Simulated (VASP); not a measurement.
# PC2 (Immm) in VASP: single point with PBE

Aim: the single point of PC2 with PBE.

Program: VASP 6.6.1. These are calculated values, not measurements. Logs are shortened: lines on timing, memory, paths and dates and some standing lists are left out, and cuts for length are marked.

### Step 1. The cell of the first run

The structure is orthorhombic, space group Immm (No. 71). Conventional cell: a = 2.482 Å, b = 7.000 Å, c = 11.913 Å, α = 90.00°, β = 90.00°, γ = 90.00°. P (site symmetry mm2) has 2 C at 1.84 Å and 2 P at 2.48 Å within 2.5 Å. Within 1.9 Å of C (site symmetry m) lie 2 C at 1.41 Å and 1 P at 1.84 Å.

### Step 2. Single point, PBE

INCAR

```
ALGO = Normal
EDIFF = 1E-6
ENCUT = 520
GGA = PE
ISIF = 2
ISMEAR = 0
LASPH = T
LCHARG = F
LREAL = F
LWAVE = F
NBANDS = 22
NELM = 100
PREC = Accurate
SIGMA = 0.1
```

KPOINTS

```
k-points
0
Gamma
  14 14 14
```

POSCAR

```
PC2
1.0
   -1.2411887154      3.4998872640      5.9565366207
    1.2411887154     -3.4998872640      5.9565366207
    1.2411887154      3.4998872640     -5.9565366207
P C
2 4
Direct
    0.1426367732      0.1426367732      0.0000000000
    0.8573632268      0.8573632268      0.0000000000
    0.9744074714      0.7647584013      0.2096490701
    0.0255925286      0.2352415987      0.7903509299
    0.5551093311      0.7647584013      0.7903509299
    0.4448906689      0.2352415987      0.2096490701
```

Potentials or basis: VASP PAW PBE potentials, release 64 (P, C).

On the command line:

```console
$ cat potpaw_PBE.64/P/POTCAR potpaw_PBE.64/C/POTCAR > POTCAR
$ mpirun -np 1 vasp_std > vasp.out
```

OUTCAR:

```text
EDIFF = 1E-6
   ENCUT = 520
   GGA = PE
   ISIF = 2
   ISMEAR = 0
   LASPH = T
   LREAL = F
   NELM = 100
   PREC = Accurate

 ion  position               nearest neighbor table
   1  0.143  0.143  0.000-   4 1.84   6 1.84
   2  0.857  0.857  0.000-   3 1.84   5 1.84
   3  0.974  0.765  0.210-   4 1.41   4 1.41   2 1.84
   4  0.026  0.235  0.790-   3 1.41   3 1.41   1 1.84
   5  0.555  0.765  0.790-   6 1.41   6 1.41   2 1.84
   6  0.445  0.235  0.210-   5 1.41   5 1.41   1 1.84

  LATTYP: Found a body centered orthorhombic cell.
 ALAT       =     2.4823774308
 B/A-ratio  =     2.8197865647
 C/A-ratio  =     4.7990579892

  Lattice vectors:

 A1 = (  -1.2411887154,   3.4998872640,   5.9565366207)
 A2 = (   1.2411887154,  -3.4998872640,   5.9565366207)
 A3 = (   1.2411887154,   3.4998872640,  -5.9565366207)

Analysis of symmetry for initial positions (statically):
=====================================================================
 Subroutine PRICEL returns:
 Original cell was already a primitive cell.

 Routine SETGRP: Setting up the symmetry group for a
 body centered orthorhombic supercell.

 Subroutine GETGRP returns: Found  8 space group operations
 (whereof  8 operations were pure point group operations)
 out of a pool of  8 trial point group operations.

The static configuration has the point symmetry D_2h.

Analysis of symmetry for dynamics (positions and initial velocities):
=====================================================================
 Subroutine PRICEL returns:
 Original cell was already a primitive cell.

 Routine SETGRP: Setting up the symmetry group for a
 body centered orthorhombic supercell.

 Subroutine GETGRP returns: Found  8 space group operations
 (whereof  8 operations were pure point group operations)
 out of a pool of  8 trial point group operations.

The dynamic configuration has the point symmetry D_2h.

 Subroutine INISYM returns: Found  8 space group operations
 (whereof  8 operations are pure point group operations),
 and found     1 'primitive' translations

----------------------------------------------------------------------------------------

                                     Primitive cell

  volume of cell :     103.5013

  direct lattice vectors                    reciprocal lattice vectors
    -1.241188715  3.499887264  5.956536621     0.000000000  0.142861744  0.083941396
     1.241188715 -3.499887264  5.956536621     0.402839628  0.000000000  0.083941396
     1.241188715  3.499887264 -5.956536621     0.402839628  0.142861744  0.000000000

  length of vectors
     7.019265546  7.019265546  7.019265546     0.165697423  0.411492313  0.427421623

  position of ions in fractional coordinates (direct lattice)
     0.142636773  0.142636773  0.000000000
     0.857363227  0.857363227  0.000000000
     0.974407471  0.764758401  0.209649070
     0.025592529  0.235241599  0.790350930
     0.555109331  0.764758401  0.790350930
     0.444890669  0.235241599  0.209649070

  ion indices of the primitive-cell ions
   primitive index   ion index
                 1           1
                 2           2
                 3           3
                 4           4
                 5           5
                 6           6

----------------------------------------------------------------------------------------

 KPOINTS: k-points

Automatic generation of k-mesh.
 Grid dimensions read from file:
 generate k-points for:   14   14   14

 Generating k-lattice:

  Cartesian coordinates                     Fractional coordinates (reciprocal lattice)
     0.000000000  0.010204410  0.005995814     0.071428571 -0.000000000  0.000000000
     0.028774259  0.000000000  0.005995814    -0.000000000  0.071428571  0.000000000
     0.028774259  0.010204410  0.000000000     0.000000000  0.000000000  0.071428571

  Length of vectors
     0.011835530  0.029392308  0.030530116

  Shift w.r.t. Gamma in fractional coordinates (k-lattice)
     0.000000000  0.000000000  0.000000000

 Subroutine IBZKPT returns following result:
 ===========================================

 Found    428 irreducible k-points:

 Following reciprocal coordinates:
            Coordinates               Weight
  0.000000  0.000000  0.000000      1.000000
  0.071429  0.000000  0.000000      4.000000
  0.142857 -0.000000  0.000000      4.000000
  0.214286  0.000000  0.000000      4.000000
  0.285714 -0.000000  0.000000      4.000000
  0.357143 -0.000000  0.000000      4.000000
[... 16 lines left out ...]
  0.000000  0.142857 -0.000000      4.000000
  0.071429  0.142857 -0.000000      8.000000
 [... further k-points ...]
   k-points           NKPTS =    428   k-points in BZ     NKDIM =    428   number of bands    NBANDS=     22
   number of dos      NEDOS =    301   number of ions     NIONS =      6
   total plane-waves  NPLWV = 157464
   dimension x,y,z NGX =    54 NGY =   54 NGZ =   54
   dimension x,y,z NGXF=   108 NGYF=  108 NGZF=  108
   ions per type =               2   4
   NGX,Y,Z   is equivalent  to a cutoff of  12.79, 12.79, 12.79 a.u.
   NGXF,Y,Z  is equivalent  to a cutoff of  25.58, 25.58, 25.58 a.u.
 SYSTEM =  unknown system
   PREC   = accura    normal or accurate (medium, high low for compatibility)
   ISTART =      0    job   : 0-new  1-cont  2-samecut
   ICHARG =      2    charge: 1-file 2-atom 10-const
   ISPIN  =      1    spin polarized calculation?
   LNONCOLLINEAR =      F non collinear calculations
   LSORBIT =      F    spin-orbit coupling
   LASPH  =      T    aspherical Exc in radial PAW
   ENCUT  =  520.0 eV  38.22 Ry    6.18 a.u.  13.05 13.05 13.05*2*pi/ulx,y,z
   NELM   =    100;   NELMIN=  2; NELMDL= -5     # of ELM steps
   EDIFF  = 0.1E-05   stopping-criterion for ELM
   LREAL  =      F    real-space projection
   EDIFFG = 0.1E-04   stopping-criterion for IOM
   NSW    =      0    number of steps for IOM
   IBRION =     -1    ionic relax: 0-MD 1-quasi-New 2-CG
   NFREE  =      0    steps in history (QN), initial steepest desc. (CG)
   ISIF   =      2    stress and relaxation
   ISYM   =      2    0-nonsym 1-usesym 2-fastsym
   POTIM  = 0.5000    time-step for ionic-motion
   TEBEG  =    0.0;   TEEND  =   0.0 temperature during run
   PSTRESS=    0.0 pullay stress
   NELECT =      26.0000    total number of electrons
   NUPDOWN=      -1.0000    fix difference up-down
   EMIN   =  10.00;   EMAX   =-10.00  energy-range for DOS
   EFERMI =   0.00;   METHOD = LEGACY
   ISMEAR =     0;   SIGMA  =   0.10  broadening in eV -4-tet -1-fermi 0-gaus
   EFERMI_NEDOS =   21; number of points for ismear=-14 and -15
   IALGO  =     38    algorithm
   IMIX   =      4    mixing-type and parameters
     AMIX     =   0.40;   BMIX     =  1.00
     AMIX_MAG =   1.60;   BMIX_MAG =  1.00
  volume/ion in A,a.u.               =      17.25       116.41
  Fermi-wavevector in a.u.,A,eV,Ry     =   1.032961  1.952014 14.517540  1.067009
  Thomas-Fermi vector in A             =   2.167185
   LORBIT       =      0    0 simple, 1 ext, 2 COOP (PROOUT), +10 PAW based schemes
   GGA     = PE    functional components
   LHFCALC =     F    Hartree Fock is set to
   AEXX    =    0.0000 exact exchange contribution
   IVDW    =     0    specifies the selected vdW correction
   LEPSILON=     F    determine dielectric tensor
   LRPA    =     F    only Hartree local field effects (RPA)
 non-spin polarized calculation
 Gauss-broadening in eV      SIGMA  =   0.10
  energy-cutoff  :      520.00
  volume of cell :      103.50
 maximum number of plane-waves:      2823
 NGX is ok and might be reduce to    54

 number of electron      26.0000000 magnetization

 Free energy of the ion-electron system (eV)
  ---------------------------------------------------
  ext. energy  EPLUGINS =         0.00000000
  ---------------------------------------------------
  free energy    TOTEN  =       -45.45951786 eV

  energy without entropy =      -45.45439921  energy(sigma->0) =      -45.45695854

 E-fermi :   2.6562     XC(G=0):  -7.8076

 val. band max:        2.6463552579   @ k =  -0.2857  -0.3571   0.0714
 cond. band min:       2.6660785849   @ k =  -0.2143  -0.3571   0.0714
 fundamental gap:      0.0197233270
 Fermi energy:         2.6561823815

 k-point     1 :       0.0000    0.0000    0.0000
  band No.  band energies     occupation
      1     -15.4589      2.00000
      2     -14.3819      2.00000
      3     -11.8133      2.00000
      4      -8.4777      2.00000
      5      -6.8997      2.00000
      6      -4.1395      2.00000
[... 14 lines left out ...]
     21      10.2954      0.00000
     22      10.8037      0.00000

 k-point     2 :       0.0714    0.0000    0.0000
  band No.  band energies     occupation
      1     -15.4497      2.00000
      2     -14.4047      2.00000
      3     -11.7752      2.00000
      4      -8.5734      2.00000
      5      -6.7967      2.00000
      6      -4.1320      2.00000
[... 14 lines left out ...]
     21      10.3073      0.00000
     22      10.7696      0.00000

 k-point     3 :       0.1429   -0.0000    0.0000
  band No.  band energies     occupation
      1     -15.4223      2.00000
      2     -14.4687      2.00000
      3     -11.6653      2.00000
      4      -8.8090      2.00000
      5      -6.5393      2.00000
      6      -4.1102      2.00000
[... 14 lines left out ...]
     21      10.3422      0.00000
     22      10.5107      0.00000

 k-point     4 :       0.2143    0.0000    0.0000
  band No.  band energies     occupation
      1     -15.3770      2.00000
      2     -14.5634      2.00000
      3     -11.4944      2.00000
      4      -9.1101      2.00000
      5      -6.2021      2.00000
      6      -4.0765      2.00000
[... 14 lines left out ...]
     21      10.1640      0.00000
     22      10.3994      0.00000

 k-point     5 :       0.2857   -0.0000    0.0000
  band No.  band energies     occupation
      1     -15.3145      2.00000
      2     -14.6769      2.00000
      3     -11.2754      2.00000
      4      -9.4365      2.00000
      5      -5.8262      2.00000
      6      -4.0401      2.00000
[... 14 lines left out ...]
     21       9.8623      0.00000
     22      10.4579      0.00000

 k-point     6 :       0.3571   -0.0000    0.0000
  band No.  band energies     occupation
      1     -15.2358      2.00000
      2     -14.7984      2.00000
      3     -11.0197      2.00000
      4      -9.7692      2.00000
      5      -5.4339      2.00000
      6      -4.0393      2.00000
[... 14 lines left out ...]
     21       9.6850      0.00000
     22      10.4296      0.00000

 k-point     7 :       0.4286    0.0000    0.0000
  band No.  band energies     occupation
      1     -15.1424      2.00000
      2     -14.9200      2.00000
      3     -10.7381      2.00000
      4     -10.0965      2.00000
      5      -5.0508      2.00000
      6      -4.1826      2.00000
[... 324 lines left out ...]
      6      -3.9418      2.00000
[... 14 lines left out ...]
     21      10.3602      0.00000
     22      11.2171      0.00000

 k-point    21 :      -0.1429    0.0714   -0.0000
  band No.  band energies     occupation
      1     -15.3309      2.00000
      2     -14.3827      2.00000
      3     -11.5595      2.00000
      4      -8.7255      2.00000
      5      -6.4571      2.00000
      6      -3.9870      2.00000
[... 14 lines left out ...]
     21      10.6549      0.00000
     22      11.2431      0.00000

 k-point    22 :      -0.0714    0.0714   -0.0000
  band No.  band energies     occupation
      1     -15.3579      2.00000
      2     -14.3195      2.00000
      3     -11.6715      2.00000
      4      -8.4843      2.00000
      5      -6.7110      2.00000
      6      -4.0205      2.00000
[... 14 lines left out ...]
     21      10.9565      0.00000
     22      11.1428      0.00000

 k-point    23 :       0.0000    0.1429   -0.0000
  band No.  band energies     occupation
      1     -15.0910      2.00000
      2     -14.0431      2.00000
      3     -11.4124      2.00000
      4      -8.0956      2.00000
      5      -6.5559      2.00000
      6      -4.0910      2.00000
[... 14 lines left out ...]
     21      10.9003      0.00000
     22      11.4151      0.00000

 k-point    24 :       0.0714    0.1429   -0.0000
  band No.  band energies     occupation
      1     -15.0813      2.00000
      2     -14.0650      2.00000
      3     -11.3809      2.00000
      4      -8.1787      2.00000
      5      -6.4491      2.00000
      6      -4.0886      2.00000
[... 14 lines left out ...]
     21      10.7828      0.00000
     22      11.2564      0.00000

 [... further k-points ...]

------------------------ aborting loop because EDIFF is reached ----------------------------------------

  FORCE on cell =-STRESS in cart. coord.  units (eV):
  Direction    XX          YY          ZZ          XY          YZ          ZX
  --------------------------------------------------------------------------------------
  -------------------------------------------------------------------------------------
  Total        0.1188457     -0.1172065     -0.0587757     -0.0000000      0.0000000      0.0000000
  in kB        1.8397059     -1.8143308     -0.9098356     -0.0000000      0.0000000      0.0000000
  external PRESSURE =      -0.2948202 kB  Pullay stress =       0.0000000 kB

 VOLUME and BASIS-vectors are now :
 -----------------------------------------------------------------------------
  energy-cutoff  :      520.00
  volume of cell :      103.50
      direct lattice vectors                 reciprocal lattice vectors
    -1.241188715  3.499887264  5.956536621     0.000000000  0.142861744  0.083941396
     1.241188715 -3.499887264  5.956536621     0.402839628  0.000000000  0.083941396
     1.241188715  3.499887264 -5.956536621     0.402839628  0.142861744  0.000000000

 POSITION                                       TOTAL-FORCE (eV/Angst)
 -----------------------------------------------------------------------------------
      0.00000      0.00000      1.69924        -0.000000     -0.000000      0.035733
      0.00000      0.00000     10.21383         0.000000     -0.000000     -0.035733
      0.00000      1.46750      9.11062        -0.000000     -0.059046      0.041188
      1.24119      2.03239     -3.15409         0.000000      0.059046     -0.041188
      1.24119      2.03239      3.15409        -0.000000      0.059046      0.041188
     -0.00000      1.46750      2.80245        -0.000000     -0.059046     -0.041188
 -----------------------------------------------------------------------------------
    total drift:                                0.000000      0.000000      0.000000

  FREE ENERGIE OF THE ION-ELECTRON SYSTEM (eV)
  ---------------------------------------------------
  free  energy   TOTEN  =       -45.4595178637 eV

  energy  without entropy=      -45.4543992070  energy(sigma->0) =      -45.45695854
```

Run time: 25 min. Hardware: 1 thread of Intel Xeon 6975P-C (Granite Rapids), shared host; peak memory 0.94 GiB.

Results:

```yaml
Free_energy: -45.4595 eV
Pressure: 0.0 GPa
Largest_force: 0.072 eV/Å
Band_gap_on_the_k_mesh: zero (bands 13 and 14 overlap by 3.98 eV)
```

Forces on the atoms (eV/Å):
```
P    0.000  0.000  0.036
P    0.000  0.000 -0.036
C    0.000 -0.059  0.041
C    0.000  0.059 -0.041
C    0.000  0.059  0.041
C    0.000 -0.059 -0.041
```

Stress tensor (GPa, compression positive):
```
 0.18  0.00  0.00
 0.00 -0.18  0.00
 0.00  0.00 -0.09
```
